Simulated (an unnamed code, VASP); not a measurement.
## Two plane-wave programs on SiO2

```
Si O
1.0
     4.79990    0.00000    0.00000
     0.00000    4.79990    0.00000
     0.00000    0.00000    6.79047
Si O
4 8
Direct
  0.18444 0.18444 0.00000
  0.31556 0.68444 0.75000
  0.68444 0.31556 0.25000
  0.81556 0.81556 0.50000
  0.63675 0.73290 0.69203
  0.36325 0.26710 0.19203
  0.73290 0.63675 0.30797
  0.23290 0.86325 0.94203
  0.26710 0.36325 0.80797
  0.13675 0.76710 0.55797
  0.86325 0.23290 0.05797
  0.76710 0.13675 0.44203
```

Alike in both runs: task single point; functional LDA; k mesh 6 × 6 × 4; occupations gaussian, width 0.02 eV; no spin polarisation.

|  | VASP | unnamed code |
| --- | --- | --- |
| version | VASP 6.6.1 | unnamed code |
| potentials or method | VASP PAW LDA potentials, release 64 (Si, O) | scalar-relativistic, plane waves, PAW |
| plane-wave cutoff (eV) | 520 | 420 |
| valence electrons in the cell | 64 | 64 |

The unnamed code gave:

* gap on the k mesh at the Fermi level (eV): 5.69
* least direct gap on the mesh (eV): 5.69
* pressure (GPa): 1.1
* traceless stress, the component that is largest in VASP (GPa): -1.08
* rms of the force components (eV/Å): 0.000

Q: What did VASP give for the same quantities?

A: gap on the k mesh at the Fermi level (eV): 5.70; least direct gap on the mesh (eV): 5.70; pressure (GPa): 1.7; traceless stress, the component that is largest in VASP (GPa): -1.10; rms of the force components (eV/Å): 0.020.

LDA's correlation is that of Perdew and Zunger in VASP and of Perdew and Wang (1992) in the unnamed code. Atom by atom the forces differ by 0.020 eV/Å (rms over components).

How long it took:

- unnamed code: 18 s of wall time on 2 threads of an Intel Xeon 6975P-C (Granite Rapids), started by `dft run input.yaml --threads 2 --pin off --max-ram 5120MiB --backend cpu --events-out ev --progress --plain --runs-dir out`.

Each time is that of a single run on a shared host, so it is rough. A time includes anything else that the run computed. The unnamed code was a development build. These times show the scale of the cost.
